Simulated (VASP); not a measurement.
# PtS2 (P-3m1) in VASP: notebook, part 2 of 2

VASP 6.6.1.

**3. Single point, PBEsol (in-plane strain -0.01)**

INCAR reads:

```
PREC = Accurate
ENCUT = 500
EDIFF = 1E-6
ISMEAR = 0
SIGMA = 0.01
LREAL = False
LASPH = True
NELM = 120
ALGO = Normal
ISIF = 2
LWAVE = False
LCHARG = False
GGA = PS
NBANDS = 18
GGA_COMPAT = False
```

KPOINTS reads:

```
Automatic mesh
0
Gamma
  10 10 6
```

POSCAR reads:

```
PtS2
1.0
    3.5365791204      0.0000000000      0.0000000000
   -1.7682895602      3.0627673608      0.0000000000
    0.0000000000      0.0000000000      4.7829331388
Pt S
1 2
Direct
    0.0000000000      0.0000000000      0.0000000000
    0.3333333333      0.6666666667      0.2516418564
    0.6666666667      0.3333333333      0.7483581436
```

Potentials or basis: VASP PAW PBE potentials, release 64 (Pt, S).

Command:

```sh
$ cat potpaw_PBE.64/Pt/POTCAR potpaw_PBE.64/S/POTCAR > POTCAR
$ mpirun -np 1 vasp_std > vasp.out
```

OUTCAR:

```text
PREC = Accurate
   ENCUT = 500
   EDIFF = 1E-6
   ISMEAR = 0
   LREAL = False
   LASPH = True
   NELM = 120
   ISIF = 2
   GGA = PS

 ion  position               nearest neighbor table
   1  0.000  0.000  0.000-   2 2.37   3 2.37   3 2.37   2 2.37   3 2.37   2 2.37
   2  0.333  0.667  0.252-   1 2.37   1 2.37   1 2.37
   3  0.667  0.333  0.748-   1 2.37   1 2.37   1 2.37

  LATTYP: Found a hexagonal cell.
 ALAT       =     3.5365791204
 C/A-ratio  =     1.3524179655

  Lattice vectors:

 A1 = (   3.5365791204,   0.0000000000,   0.0000000000)
 A2 = (  -1.7682895602,   3.0627673608,   0.0000000000)
 A3 = (   0.0000000000,   0.0000000000,   4.7829331388)

Analysis of symmetry for initial positions (statically):
=====================================================================
 Subroutine PRICEL returns:
 Original cell was already a primitive cell.

 Routine SETGRP: Setting up the symmetry group for a
 hexagonal supercell.

 Subroutine GETGRP returns: Found 12 space group operations
 (whereof 12 operations were pure point group operations)
 out of a pool of 24 trial point group operations.

The static configuration has the point symmetry D_3d.

Analysis of symmetry for dynamics (positions and initial velocities):
=====================================================================
 Subroutine PRICEL returns:
 Original cell was already a primitive cell.

 Routine SETGRP: Setting up the symmetry group for a
 hexagonal supercell.

 Subroutine GETGRP returns: Found 12 space group operations
 (whereof 12 operations were pure point group operations)
 out of a pool of 24 trial point group operations.

The dynamic configuration has the point symmetry D_3d.

 Subroutine INISYM returns: Found 12 space group operations
 (whereof 12 operations are pure point group operations),
 and found     1 'primitive' translations

[... 113 lines left out ...]
   IALGO  =     38    algorithm
   IMIX   =      4    mixing-type and parameters
     AMIX     =   0.40;   BMIX     =  1.00
     AMIX_MAG =   1.60;   BMIX_MAG =  1.00
  volume/ion in A,a.u.               =      17.27       116.54
  Fermi-wavevector in a.u.,A,eV,Ry     =   1.230510  2.325327 20.601329  1.514155
  Thomas-Fermi vector in A             =   2.365356
   LORBIT       =      0    0 simple, 1 ext, 2 COOP (PROOUT), +10 PAW based schemes
   GGA     = PS    functional components
   LHFCALC =     F    Hartree Fock is set to
   AEXX    =    0.0000 exact exchange contribution
   IVDW    =     0    specifies the selected vdW correction
   LEPSILON=     F    determine dielectric tensor
   LRPA    =     F    only Hartree local field effects (RPA)
 non-spin polarized calculation
 Gauss-broadening in eV      SIGMA  =   0.01
  energy-cutoff  :      500.00
  volume of cell :       51.81
 maximum number of plane-waves:      1338
 NGX is ok and might be reduce to    28

 number of electron      22.0000002 magnetization

 Free energy of the ion-electron system (eV)
  ---------------------------------------------------
  ext. energy  EPLUGINS =         0.00000000
  ---------------------------------------------------
  free energy    TOTEN  =       -16.98869668 eV

  energy without entropy =      -16.98869668  energy(sigma->0) =      -16.98869668

 E-fermi :   7.8207     XC(G=0): -11.1892

 val. band max:        7.7800169523   @ k =   0.0000   0.0000   0.0000
 cond. band min:       8.0466118620   @ k =   0.0000   0.3000   0.3333
 fundamental gap:      0.2665949097
 Fermi energy:         7.8207404009

 k-point     1 :       0.0000    0.0000    0.0000
  band No.  band energies     occupation
      1      -8.1802      2.00000
      2      -4.7894      2.00000
      3       0.0982      2.00000
      4       0.6142      2.00000
      5       0.6142      2.00000
      6       3.5038      2.00000
[... 481 lines left out ...]
      5       1.8189      2.00000
      6       3.0839      2.00000
[... 10 lines left out ...]
     17      16.5528      0.00000
     18      17.9859      0.00000

 [... further k-points ...]

------------------------ aborting loop because EDIFF is reached ----------------------------------------

  FORCE on cell =-STRESS in cart. coord.  units (eV):
  Direction    XX          YY          ZZ          XY          YZ          ZX
  --------------------------------------------------------------------------------------
  -------------------------------------------------------------------------------------
  Total        1.0846865      1.0846865      0.4394931     -0.0000000      0.0000000     -0.0000000
  in kB       33.5446394     33.5446394     13.5916125     -0.0000000      0.0000000     -0.0000000
  external PRESSURE =      26.8936304 kB  Pullay stress =       0.0000000 kB

 VOLUME and BASIS-vectors are now :
 -----------------------------------------------------------------------------
  energy-cutoff  :      500.00
  volume of cell :       51.81
      direct lattice vectors                 reciprocal lattice vectors
     3.536579120  0.000000000  0.000000000     0.282759120  0.163251054  0.000000000
    -1.768289560  3.062767361  0.000000000     0.000000000  0.326502108  0.000000000
     0.000000000  0.000000000  4.782933139     0.000000000  0.000000000  0.209076726

 POSITION                                       TOTAL-FORCE (eV/Angst)
 -----------------------------------------------------------------------------------
      0.00000      0.00000      0.00000         0.000000      0.000000      0.000000
     -0.00000      2.04184      1.20359         0.000000     -0.000000      0.121689
      1.76829      1.02092      3.57935        -0.000000      0.000000     -0.121689
 -----------------------------------------------------------------------------------
    total drift:                                0.000000     -0.000000      0.000000

  FREE ENERGIE OF THE ION-ELECTRON SYSTEM (eV)
  ---------------------------------------------------
  free  energy   TOTEN  =       -16.9886966775 eV

  energy  without entropy=      -16.9886966775  energy(sigma->0) =      -16.98869668
```

It took 32 s on 1 thread of Intel Xeon 8481C, shared host; peak memory 0.21 GiB.

Results:

| Item | Value |
| --- | --- |
| Free energy | -16.9887 eV |
| Pressure | 2.7 GPa |
| Largest force | 0.122 eV/Å |
| Band gap on the k mesh | 0.27 eV (least direct gap 0.94 eV) |

Forces in eV/Å, atoms in the order of the input:
```
Pt   0.000  0.000  0.000
S    0.000  0.000  0.122
S    0.000  0.000 -0.122
```

Levels at points of the mesh, in eV from the valence-band top:
| k point | band 7 | band 8 | band 9 | band 10 | band 11 | band 12 | band 13 | band 14 | band 15 | band 16 |
| --- | --- | --- | --- | --- | --- | --- | --- | --- | --- | --- |
| (0.00, 0.00, 0.00) | -4.28 | -2.43 | -1.46 | -1.46 | 0.00 | 1.54 | 1.54 | 3.80 | 5.23 | 7.50 |
| (0.50, 0.00, 0.00) | -3.98 | -3.86 | -3.56 | -3.45 | -2.86 | 1.01 | 2.45 | 5.31 | 6.17 | 7.43 |
| (0.00, 0.00, 0.50) | -4.32 | -3.22 | -1.88 | -1.88 | -1.37 | 2.45 | 2.45 | 5.19 | 6.96 | 7.06 |
| (0.50, 0.00, 0.50) | -3.63 | -3.58 | -3.19 | -3.16 | -1.57 | 1.11 | 1.91 | 4.81 | 5.05 | 7.38 |

Caveat: the cell differs from its parent crystal (in-plane strain -0.01); the PAW data sets were made with another functional, which shifts forces and pressure a little; spin-orbit coupling is left out, which moves the levels of the heavy elements.

**4. Single point, PBEsol (in-plane strain +0.01, then relaxed in part)**

INCAR reads:

```
ALGO     = Normal         # electronic algorithm
EDIFF    = 1E-6           # SCF threshold, eV
ENCUT    = 500            # plane-wave cutoff, eV
GGA      = PS             # functional
GGA_COMPAT= False        
ISIF     = 2              # what is computed and relaxed
ISMEAR   = 0              # smearing method
LASPH    = True           # aspherical terms in the spheres
LCHARG   = True           # write CHGCAR
LELF     = True           # ELF
LREAL    = False          # projectors in reciprocal space
LVHAR    = True         
LWAVE    = False          # write WAVECAR
NBANDS   = 18             # bands
NELM     = 120            # most SCF steps
PREC     = Accurate       # precision mode
SIGMA    = 0.01           # smearing width, eV
```

KPOINTS reads:

```
k-points
0
Gamma
  10 10 6
```

POSCAR reads:

```
PtS2
1.0
    3.6080251633      0.0000000000      0.0000000000
   -1.8040125816      3.1246414489      0.0000000000
    0.0000000000      0.0000000000      4.6667294039
Pt S
1 2
Direct
    0.0000000000      0.0000000000      0.0000000000
    0.3333333333      0.6666666667      0.2521651234
    0.6666666667      0.3333333333      0.7478348766
```

Command:

```sh
$ cat potpaw_PBE.64/Pt/POTCAR potpaw_PBE.64/S/POTCAR > POTCAR
$ mpirun -np 1 vasp_std > vasp.out
```

It took 33 s on 1 thread of Intel Xeon 8481C, shared host; peak memory 0.22 GiB.

Results (log left out):

```yaml
Free_energy: -16.9880 eV
Pressure: -1.9 GPa
Largest_force: 0.025 eV/Å
Band_gap_on_the_k_mesh: 0.10 eV (least direct gap 0.87 eV)
```

Forces in eV/Å, atoms in the order of the input:
```
Pt   0.000  0.000  0.000
S    0.000  0.000 -0.025
S    0.000  0.000  0.025
```

Stress tensor (GPa, compression positive):
```
-2.72  0.00  0.00
 0.00 -2.72  0.00
 0.00  0.00 -0.11
```

Levels at points of the mesh, in eV from the valence-band top:
| k point | band 8 | band 9 | band 10 | band 11 | band 12 | band 13 | band 14 | band 15 |
| --- | --- | --- | --- | --- | --- | --- | --- | --- |
| (0.00, 0.00, 0.00) | -2.38 | -1.62 | -1.62 | 0.00 | 1.27 | 1.27 | 3.53 | 4.83 |
| (0.50, 0.00, 0.00) | -3.93 | -3.64 | -3.57 | -2.92 | 0.77 | 2.30 | 5.08 | 6.22 |
| (0.00, 0.00, 0.50) | -3.20 | -2.09 | -2.09 | -1.50 | 2.27 | 2.27 | 5.16 | 6.64 |
| (0.50, 0.00, 0.50) | -3.63 | -3.32 | -3.23 | -1.51 | 0.89 | 1.55 | 4.81 | 5.04 |

Caveat: the cell differs from its parent crystal (in-plane strain +0.01, then relaxed in part); the PAW data sets were made with another functional, which shifts forces and pressure a little; spin-orbit coupling is left out, which moves the levels of the heavy elements. A k mesh can miss the band edges.

**5. Summary**

| cell | gap on the mesh (eV) | pressure (GPa) | largest force (eV/Å) |
| --- | --- | --- | --- |
| a = 3.554, b = 3.554, c = 4.769 Å, angles 90.0, 90.0, 120.0°, 3 atoms, atomic positions A | 0.23 | 1.2 | 0.04 |
| a = 3.537, b = 3.537, c = 4.783 Å, angles 90.0, 90.0, 120.0°, 3 atoms, atomic positions A | 0.27 | 2.7 | 0.12 |
| a = 3.608, b = 3.608, c = 4.667 Å, angles 90.0, 90.0, 120.0°, 3 atoms, atomic positions B | 0.10 | -1.9 | 0.02 |

Alike in all rows: task single point; level PBEsol; potentials or basis VASP PAW PBE potentials, release 64 (Pt, S); no spin polarisation; k mesh 10 × 10 × 6; cutoff (eV) 500; smearing gaussian 0.01 eV.

Caveats: the PAW data sets were made with another functional, which shifts forces and pressure a little; spin-orbit coupling is left out, which moves the levels of the heavy elements.

Absolute energies hang on the potentials; compare differences alone.
